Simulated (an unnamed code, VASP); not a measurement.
Two plane-wave programs on Ge3Te2O

```
CELL_PARAMETERS angstrom
-2.91951 4.07523 2.88200
2.91951 -4.07523 2.88200
2.91951 4.07523 -2.88200
ATOMIC_POSITIONS crystal
Ge 0.31543 0.00000 0.31543
Ge 0.68457 0.00000 0.68457
Ge 0.00000 0.00000 0.00000
Te 0.23066 0.50000 0.73066
Te 0.76934 0.50000 0.26934
O 0.50000 0.50000 0.00000
```

Alike in both runs: functional PBE; k mesh 4 × 4 × 4; occupations gaussian, width 0.1 eV; no spin polarisation.

The unnamed code relaxed the structure, and its values are those at the end. VASP's run is a single point on that final structure, the one shown.

|  | VASP | unnamed code |
| --- | --- | --- |
| version | VASP 6.6.1 | unnamed code |
| potentials or method | VASP PAW PBE potentials, release 64 (Ge_d, Te, O) | scalar-relativistic, plane waves, PAW |
| plane-wave cutoff (eV) | 520 | 420 |
| valence electrons in the cell | 60 | 80 |

VASP gave:

| Property | Result |
| --- | --- |
| gap on the k mesh at the Fermi level (eV) | none |
| pressure (GPa) | 0.1 |
| rms of the force components (eV/Å) | 0.008 |

Q: What did the unnamed code give for the same quantities?

A: gap on the k mesh at the Fermi level (eV): none; pressure (GPa): 0.1; rms of the force components (eV/Å): 0.010.

A gap of «none» marks a metal or a gap that the smearing closes. VASP's potentials hold 60 valence electrons a cell and the unnamed code's 80, so a difference there can come from the potentials and not from the codes.

The k mesh is coarse, so the values compare programs but aren't converged. Neither program's run includes spin-orbit coupling.

How long it took:

|  | unnamed code | VASP |
| --- | --- | --- |
| wall time | 150 s | not given |
| run on | 1 thread | 1 core |
| processor | Arm Neoverse V2 | Intel Xeon Platinum 8488C (Sapphire Rapids) |
| launch command | `dft run input.yaml --threads 1 --pin off --max-ram 2560MiB --backend cpu --events-out ev --progress --plain --runs-dir out` | `mpirun -np 1 vasp_std > vasp.out` |

Each run was timed once on a host shared with other jobs, which can slow it. The unnamed code's time covers its whole relaxation, of 21 steps. The unnamed code was a development build.
